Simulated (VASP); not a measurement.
# PdCl4 (C2) in VASP: further runs

PdCl4 is run at these levels: PBE; tasks: single point, relaxation of cell and atoms.

All numbers are computed with VASP 6.6.1; they aren't measurements. Logs are shortened: lines on timing, memory, paths and dates and some standing lists are left out, and cuts for length are marked.

## 1. The cell of the first run

It takes space group C2 (No. 5, monoclinic). The conventional cell has a = 11.036 Å, b = 6.644 Å, c = 5.662 Å, α = 90.00°, β = 118.06°, γ = 90.00°. Within 3.0 Å of Pd (site symmetry 2) lie 4 Cl at 2.26 Å. Within 3.0 Å of Cl (site symmetry 1) lie 1 Pd at 2.26 Å and 1 Cl at 2.80 Å. Within 3.0 Å of Cl (site symmetry 1) lie 1 Pd at 2.26 Å and 1 Cl at 2.79 Å.

The cell was generated, and may not be a known phase.

## 2. Single point, PBE

INCAR

```
SYSTEM = PdCl4
PREC     = Accurate       ! precision mode
ENCUT    = 520            ! plane-wave cutoff, eV
EDIFF    = 1E-6           ! SCF threshold, eV
ISMEAR   = 0              ! smearing method
SIGMA    = 0.15           ! smearing width, eV
LREAL    = .FALSE.        ! projectors in reciprocal space
LASPH    = .TRUE.         ! aspherical terms in the spheres
NELM     = 100            ! most SCF steps
ALGO     = Normal         ! electronic algorithm
ISIF     = 2              ! what is computed and relaxed
LWAVE    = .FALSE.        ! write WAVECAR
LCHARG   = .FALSE.        ! write CHGCAR
GGA      = PE             ! functional
NBANDS   = 27             ! bands
```

KPOINTS

```
regular mesh
0
G
  3 3 2
  0 0 0
```

POSCAR

```
PdCl4
1.0
    5.5173132436     -3.3221913716      0.0903244065
    5.5173132436      3.3221913716      0.0903244065
   -2.7445716706      0.0000000000      4.9518502620
Pd Cl
1 4
Direct
   -0.0001600950      0.0001600950      0.0000000000
    0.8088633058      0.2901601210      0.7770887605
    0.7098398790      0.1911366942      0.2229112395
    0.2897388773      0.8082819370      0.3133065176
    0.1917180630      0.7102611227      0.6866934824
```

Potentials or basis: VASP PAW PBE potentials, release 64 (Pd, Cl).

Launch:

```sh
$ cat potpaw_PBE.64/Pd/POTCAR potpaw_PBE.64/Cl/POTCAR > POTCAR
$ mpirun -np 1 vasp_std > vasp.out
```

OUTCAR:

```text
SYSTEM = PdCl4
   PREC = Accurate
   ENCUT = 520
   EDIFF = 1E-6
   ISMEAR = 0
   LREAL = .FALSE.
   LASPH = .TRUE.
   NELM = 100
   ISIF = 2
   GGA = PE

 ion  position               nearest neighbor table
   1  1.000  0.000  0.000-   2 2.26   3 2.26   4 2.26   5 2.26
   2  0.809  0.290  0.777-   1 2.26
   3  0.710  0.191  0.223-   1 2.26
   4  0.290  0.808  0.313-   1 2.26
   5  0.192  0.710  0.687-   1 2.26

  LATTYP: Found a base centered monoclinic cell.
 ALAT       =    11.0361050967
 B/A-ratio  =     0.6020586688
 C/A-ratio  =     0.5130053158
 COS(beta)  =    -0.4703894283

  Lattice vectors:

 A1 = (   5.5173132436,  -3.3221913716,   0.0903244065)
 A2 = (   5.5173132436,   3.3221913716,   0.0903244065)
 A3 = (  -2.7445716706,   0.0000000000,   4.9518502620)

Analysis of symmetry for initial positions (statically):
=====================================================================
 Subroutine PRICEL returns:
 Original cell was already a primitive cell.

 Routine SETGRP: Setting up the symmetry group for a
 base centered monoclinic supercell.

 Subroutine GETGRP returns: Found  2 space group operations
 (whereof  2 operations were pure point group operations)
 out of a pool of  4 trial point group operations.

The static configuration has the point symmetry C_2 .

Analysis of symmetry for dynamics (positions and initial velocities):
=====================================================================
 Subroutine PRICEL returns:
 Original cell was already a primitive cell.

 Routine SETGRP: Setting up the symmetry group for a
 base centered monoclinic supercell.

 Subroutine GETGRP returns: Found  2 space group operations
 (whereof  2 operations were pure point group operations)
 out of a pool of  4 trial point group operations.

The dynamic configuration has the point symmetry C_2 .

 Subroutine INISYM returns: Found  2 space group operations
 (whereof  2 operations are pure point group operations),
 and found     1 'primitive' translations

----------------------------------------------------------------------------------------

                                     Primitive cell

  volume of cell :     183.1777

  direct lattice vectors                    reciprocal lattice vectors
     5.517313244 -3.322191372  0.090324406     0.089808920 -0.150503070  0.049776751
     5.517313244  3.322191372  0.090324406     0.089808920  0.150503070  0.049776751
    -2.744571671  0.000000000  4.951850262    -0.003276326  0.000000000  0.200128808

  length of vectors
     6.440951749  6.440951749  5.661580581     0.182193691  0.182193691  0.200155624

  position of ions in fractional coordinates (direct lattice)
     0.999839905  0.000160095  0.000000000
     0.808863306  0.290160121  0.777088760
     0.709839879  0.191136694  0.222911240
     0.289738877  0.808281937  0.313306518
     0.191718063  0.710261123  0.686693482

  ion indices of the primitive-cell ions
   primitive index   ion index
                 1           1
                 2           2
                 3           3
                 4           4
                 5           5

----------------------------------------------------------------------------------------

 KPOINTS: regular mesh

Automatic generation of k-mesh.
 Grid dimensions read from file:
 generate k-points for:    3    3    2

 Generating k-lattice:

  Cartesian coordinates                     Fractional coordinates (reciprocal lattice)
     0.029936307 -0.050167690  0.016592250     0.333333333 -0.000000000  0.000000000
     0.029936307  0.050167690  0.016592250    -0.000000000  0.333333333  0.000000000
    -0.001638163  0.000000000  0.100064404     0.000000000  0.000000000  0.500000000

  Length of vectors
     0.060731230  0.060731230  0.100077812

  Shift w.r.t. Gamma in fractional coordinates (k-lattice)
     0.000000000  0.000000000  0.000000000

 Subroutine IBZKPT returns following result:
 ===========================================

 Found      8 irreducible k-points:

 Following reciprocal coordinates:
            Coordinates               Weight
  0.000000  0.000000  0.000000      1.000000
  0.333333 -0.000000  0.000000      4.000000
  0.333333  0.333333  0.000000      2.000000
 -0.333333  0.333333  0.000000      2.000000
  0.000000  0.000000  0.500000      1.000000
  0.333333 -0.000000  0.500000      4.000000
  0.333333  0.333333  0.500000      2.000000
 -0.333333  0.333333  0.500000      2.000000
   k-points           NKPTS =      8   k-points in BZ     NKDIM =      8   number of bands    NBANDS=     27
   number of dos      NEDOS =    301   number of ions     NIONS =      5
   total plane-waves  NPLWV =  96768
   dimension x,y,z NGX =    48 NGY =   48 NGZ =   42
   dimension x,y,z NGXF=    96 NGYF=   96 NGZF=   84
   ions per type =               1   4
   NGX,Y,Z   is equivalent  to a cutoff of  12.39, 12.39, 12.33 a.u.
   NGXF,Y,Z  is equivalent  to a cutoff of  24.78, 24.78, 24.67 a.u.
 SYSTEM =  PdCl4
   PREC   = accura    normal or accurate (medium, high low for compatibility)
   ISTART =      0    job   : 0-new  1-cont  2-samecut
   ICHARG =      2    charge: 1-file 2-atom 10-const
   ISPIN  =      1    spin polarized calculation?
   LNONCOLLINEAR =      F non collinear calculations
   LSORBIT =      F    spin-orbit coupling
   LASPH  =      T    aspherical Exc in radial PAW
   ENCUT  =  520.0 eV  38.22 Ry    6.18 a.u.  11.98 11.98 10.53*2*pi/ulx,y,z
   NELM   =    100;   NELMIN=  2; NELMDL= -5     # of ELM steps
   EDIFF  = 0.1E-05   stopping-criterion for ELM
   LREAL  =      F    real-space projection
   EDIFFG = 0.1E-04   stopping-criterion for IOM
   NSW    =      0    number of steps for IOM
   IBRION =     -1    ionic relax: 0-MD 1-quasi-New 2-CG
   NFREE  =      0    steps in history (QN), initial steepest desc. (CG)
   ISIF   =      2    stress and relaxation
   ISYM   =      2    0-nonsym 1-usesym 2-fastsym
   POTIM  = 0.5000    time-step for ionic-motion
   TEBEG  =    0.0;   TEEND  =   0.0 temperature during run
   PSTRESS=    0.0 pullay stress
   NELECT =      38.0000    total number of electrons
   NUPDOWN=      -1.0000    fix difference up-down
   EMIN   =  10.00;   EMAX   =-10.00  energy-range for DOS
   EFERMI =   0.00;   METHOD = LEGACY
   ISMEAR =     0;   SIGMA  =   0.15  broadening in eV -4-tet -1-fermi 0-gaus
   EFERMI_NEDOS =   21; number of points for ismear=-14 and -15
   IALGO  =     38    algorithm
   IMIX   =      4    mixing-type and parameters
     AMIX     =   0.40;   BMIX     =  1.00
     AMIX_MAG =   1.60;   BMIX_MAG =  1.00
  volume/ion in A,a.u.               =      36.64       247.23
  Fermi-wavevector in a.u.,A,eV,Ry     =   0.969122  1.831375 12.778558  0.939198
  Thomas-Fermi vector in A             =   2.099148
   LORBIT       =      0    0 simple, 1 ext, 2 COOP (PROOUT), +10 PAW based schemes
   GGA     = PE    functional components
   LHFCALC =     F    Hartree Fock is set to
   AEXX    =    0.0000 exact exchange contribution
   IVDW    =     0    specifies the selected vdW correction
   LEPSILON=     F    determine dielectric tensor
   LRPA    =     F    only Hartree local field effects (RPA)
 non-spin polarized calculation
 Gauss-broadening in eV      SIGMA  =   0.15
  energy-cutoff  :      520.00
  volume of cell :      183.18
 maximum number of plane-waves:      4953
   NGX = 23   NGY = 23   NGZ = 21

 number of electron      37.9999998 magnetization

 Free energy of the ion-electron system (eV)
  ---------------------------------------------------
  ext. energy  EPLUGINS =         0.00000000
  ---------------------------------------------------
  free energy    TOTEN  =       -13.14217367 eV

  energy without entropy =      -13.07728510  energy(sigma->0) =      -13.10972938

 E-fermi :  -1.5938     XC(G=0):  -6.7599

 val. band max:       -1.6748025812   @ k =   0.3333   0.3333   0.5000
 cond. band min:      -1.5483226268   @ k =   0.3333   0.3333   0.5000
 fundamental gap:      0.1264799544
 Fermi energy:        -1.5937559628

 k-point     1 :       0.0000    0.0000    0.0000
  band No.  band energies     occupation
      1     -16.2598      2.00000
      2     -15.7588      2.00000
      3     -15.2281      2.00000
      4     -15.2043      2.00000
      5      -6.5634      2.00000
      6      -6.2609      2.00000
[... 19 lines left out ...]
     26       8.4012      0.00000
     27       8.6197      0.00000

 k-point     2 :       0.3333   -0.0000    0.0000
  band No.  band energies     occupation
      1     -16.1938      2.00000
      2     -15.8334      2.00000
      3     -15.2811      2.00000
      4     -15.1525      2.00000
      5      -6.4736      2.00000
      6      -6.3191      2.00000
[... 19 lines left out ...]
     26       8.0481      0.00000
     27       8.2436      0.00000

 k-point     3 :       0.3333    0.3333    0.0000
  band No.  band energies     occupation
      1     -16.2460      2.00000
      2     -15.7676      2.00000
      3     -15.2320      2.00000
      4     -15.2061      2.00000
      5      -6.5816      2.00000
      6      -6.2867      2.00000
[... 19 lines left out ...]
     26       7.4878      0.00000
     27       7.5127      0.00000

 k-point     4 :      -0.3333    0.3333    0.0000
  band No.  band energies     occupation
      1     -16.1847      2.00000
      2     -15.8398      2.00000
      3     -15.2826      2.00000
      4     -15.1539      2.00000
      5      -6.4840      2.00000
      6      -6.3305      2.00000
[... 19 lines left out ...]
     26       7.7866      0.00000
     27       7.9490      0.00000

 k-point     5 :       0.0000    0.0000    0.5000
  band No.  band energies     occupation
      1     -15.8207      2.00000
      2     -15.7394      2.00000
      3     -15.7305      2.00000
      4     -15.2561      2.00000
      5      -6.6855      2.00000
      6      -5.7431      2.00000
[... 19 lines left out ...]
     26       7.6813      0.00000
     27       7.8524      0.00000

 k-point     6 :       0.3333   -0.0000    0.5000
  band No.  band energies     occupation
      1     -15.8233      2.00000
      2     -15.7363      2.00000
      3     -15.6799      2.00000
      4     -15.3148      2.00000
      5      -6.8178      2.00000
      6      -5.6946      2.00000
[... 19 lines left out ...]
     26       7.1553      0.00000
     27       8.1828      0.00000

 k-point     7 :       0.3333    0.3333    0.5000
  band No.  band energies     occupation
      1     -15.8187      2.00000
      2     -15.7416      2.00000
      3     -15.7278      2.00000
      4     -15.2584      2.00000
      5      -6.6855      2.00000
      6      -5.7412      2.00000
[... 19 lines left out ...]
     26       7.4971      0.00000
     27       7.7715      0.00000

 k-point     8 :      -0.3333    0.3333    0.5000
  band No.  band energies     occupation
      1     -15.8222      2.00000
      2     -15.7371      2.00000
      3     -15.6786      2.00000
      4     -15.3163      2.00000
      5      -6.8179      2.00000
      6      -5.6928      2.00000
[... 19 lines left out ...]
     26       7.6333      0.00000
     27       7.6886      0.00000

------------------------ aborting loop because EDIFF is reached ----------------------------------------

  FORCE on cell =-STRESS in cart. coord.  units (eV):
  Direction    XX          YY          ZZ          XY          YZ          ZX
  --------------------------------------------------------------------------------------
  -------------------------------------------------------------------------------------
  Total       -0.1493077      0.0556426     -0.2030453      0.0000000      0.0000000      0.0490257
  in kB       -1.3059302      0.4866822     -1.7759504      0.0000000      0.0000000      0.4288070
  external PRESSURE =      -0.8650661 kB  Pullay stress =       0.0000000 kB

 VOLUME and BASIS-vectors are now :
 -----------------------------------------------------------------------------
  energy-cutoff  :      520.00
  volume of cell :      183.18
      direct lattice vectors                 reciprocal lattice vectors
     5.517313244 -3.322191372  0.090324406     0.089808920 -0.150503070  0.049776751
     5.517313244  3.322191372  0.090324406     0.089808920  0.150503070  0.049776751
    -2.744571671  0.000000000  4.951850262    -0.003276326  0.000000000  0.200128808

 POSITION                                       TOTAL-FORCE (eV/Angst)
 -----------------------------------------------------------------------------------
      5.51731     -3.32113      0.09032        -0.000000     -0.010390      0.000000
      3.93088     -1.72323      3.94730        -0.007113     -0.015340      0.007630
      4.35917     -1.72323      1.18520         0.007113     -0.015340     -0.007630
      5.19823      1.72270      1.65063         0.004096      0.020534     -0.011389
      3.09182      1.72270      3.48187        -0.004096      0.020534      0.011389
 -----------------------------------------------------------------------------------
    total drift:                               -0.000000     -0.000149      0.000000

  FREE ENERGIE OF THE ION-ELECTRON SYSTEM (eV)
  ---------------------------------------------------
  free  energy   TOTEN  =       -13.1421736746 eV

  energy  without entropy=      -13.0772850951  energy(sigma->0) =      -13.10972938
```

It took 94 s on 1 thread of Intel Xeon 8259CL, shared host; peak memory 0.3 GiB.

Results:

```
Free energy            : -13.1422 eV
Pressure               : -0.1 GPa
Largest force          : 0.024 eV/Å
Band gap on the k mesh : 0.13 eV
```

Forces on the atoms (eV/Å):
```
Pd   0.000 -0.010  0.000
Cl  -0.007 -0.015  0.008
Cl   0.007 -0.015 -0.008
Cl   0.004  0.021 -0.011
Cl  -0.004  0.021  0.011
```

Stress tensor (GPa, compression positive):
```
-0.13  0.00  0.04
 0.00  0.05  0.00
 0.04  0.00 -0.18
```

Caveat: the k points lie up to 0.63 Å⁻¹ apart. A k mesh can miss the band edges.

## 3. Relaxation of cell and atoms, PBE

This run uses another cell than the first one, of 34.60 Å³/atom.

INCAR

```
PREC = Accurate ; ENCUT = 600
EDIFF = 1E-7 ; ISMEAR = 0
SIGMA = 0.15 ; LREAL = F
LASPH = T ; NELM = 100
ALGO = Normal ; ISIF = 3
LWAVE = F ; LCHARG = F
GGA = PE ; IBRION = 2
NSW = 36 ; EDIFFG = -0.08
```

KPOINTS

```
regular mesh
0
Gamma
  3 3 2
```

POSCAR

```
PdCl4
1.0
    5.5500671400     -2.8968018200      0.0000000000
    5.5500671400      2.8968018200      0.0000000000
   -2.8489534300      0.0000000000      5.3807322500
Pd Cl
1 4
Direct
    0.0000000000      0.0000000000      0.0000000000
    0.9200000200      0.3400000000      0.9300000100
    0.6600000000      0.0799999800      0.0699999900
    0.3199999900      0.8999999800      0.3100000000
    0.1000000200      0.6800000100      0.6900000000
```

Potentials or basis: VASP PAW PBE potentials, release 64 (Pd, Cl).

Launch:

```sh
$ cat potpaw_PBE.64/Pd/POTCAR potpaw_PBE.64/Cl/POTCAR > POTCAR
$ mpirun -np 1 vasp_std > vasp.out
```

Wall time 6.1 min (1 thread of Intel Xeon 8259CL, shared host); peak memory 0.38 GiB.

Results (log left out):

| Property | Result |
| --- | --- |
| Free energy | -12.2429 eV |
| Relaxed volume | 39.03 Å³/atom |
| Relaxed cell | a = 6.519 Å, b = 6.519 Å, c = 6.342 Å, α = 114.69°, β = 114.69°, γ = 55.19° |
| Space group after relaxing (to 0.1 Å) | C2 (No. 5) |
| Energy gained by relaxing | 198.4 meV/atom |
| Ionic steps | 4 |
| Pressure after relaxing | -0.2 GPa |
| Largest force after relaxing | 0.078 eV/Å |
| Band gap on the k mesh | zero (bands 19 and 20 overlap by 0.13 eV) |

Forces on the atoms (eV/Å):
```
Pd   0.000  0.078  0.000
Cl  -0.057 -0.011 -0.025
Cl   0.057 -0.011  0.025
Cl  -0.033 -0.028  0.004
Cl   0.033 -0.028 -0.004
```

Stress tensor (GPa, compression positive):
```
-0.22  0.00 -0.06
 0.00 -0.10  0.00
-0.06  0.00 -0.14
```

Step by step:
| step | energy change (eV) | largest force (eV/Å) | pressure (GPa) | volume (Å³) |
| --- | --- | --- | --- | --- |
| 1 | 0.0000 | 3.5241 | 8.82 | 173.02 |
| 2 | -0.1991 | 1.5707 | -3.87 | 225.21 |
| 3 | -0.9903 | 0.1280 | -0.34 | 195.98 |
| 4 | -0.9921 | 0.0783 | -0.15 | 195.16 |

Final structure:
```
Pd Cl
1.0
     5.77751   -3.01960   -0.01211
     5.77751    3.01960   -0.01211
    -2.97744    0.00000    5.59949
Pd Cl
1 4
Direct
  0.00128 0.99872 0.00000
  0.91642 0.35368 0.92684
  0.64632 0.08358 0.07316
  0.33191 0.89593 0.32154
  0.10407 0.66809 0.67846
```

Levels at points of the mesh, in eV from the Fermi level:
| k point | band 15 | band 16 | band 17 | band 18 | band 19 | band 20 | band 21 | band 22 | band 23 |
| --- | --- | --- | --- | --- | --- | --- | --- | --- | --- |
| (0.00, 0.00, 0.00) | -1.57 | -1.53 | -0.85 | -0.74 | 0.15 | 0.17 | 0.18 | 5.02 | 7.74 |
| (0.00, 0.00, 0.50) | -1.41 | -1.40 | -0.82 | -0.63 | -0.07 | 0.09 | 0.12 | 6.48 | 7.15 |

Caveat: the k points lie up to 0.56 Å⁻¹ apart in the final cell; the relaxation stopped at a loose force limit of 0.08 eV/Å, so its end isn't a converged minimum.

The gap in the log of VASP goes by the Fermi energy; the results here count the filled bands.